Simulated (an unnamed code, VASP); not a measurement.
**One calculation of Ti3In, two programs**

```
In Ti
1.0
     0.00000    3.32106    3.32106
     3.32106    0.00000    3.32106
     3.32106    3.32106    0.00000
In Ti
1 3
Direct
  0.50000 0.50000 0.50000
  0.25000 0.25000 0.25000
  0.00000 0.00000 0.00000
  0.75000 0.75000 0.75000
```

Alike in both runs: functional r2SCAN; k mesh 7 × 7 × 7; occupations fermi-dirac, width 0.05 eV; no spin polarisation.

```csv
,VASP,unnamed code
version,VASP 6.6.1,unnamed code
potentials or method,"VASP PAW PBE potentials, release 64 (In_d, Ti_sv), cutoff 550 eV","all-electron LAPW, scalar-relativistic"
task,single point,band structure
```

|  | VASP | unnamed code | unnamed code less VASP |
| --- | --- | --- | --- |
| gap on the k mesh at the Fermi level (eV) | none | none | - |
| pressure (GPa) | -1.9 | -2.2 | -0.39 |

VASP's potentials were made for PBE, not for r2SCAN. A gap of «none» marks a metal or a gap that the smearing closes. The unnamed code ran all-electron here, and VASP with PAW potentials.

Cost of the runs:

- unnamed code: 27 s of wall time on 2 threads of an Arm Neoverse N1, started by `dft run input.yaml --threads 2 --pin off --max-ram 8192MiB --backend cpu --events-out ev --progress --plain --runs-dir out`.

Each time is that of a single run on a shared host, so it is rough. A time includes anything else that the run computed. The unnamed code was a development build. These times show the scale of the cost.
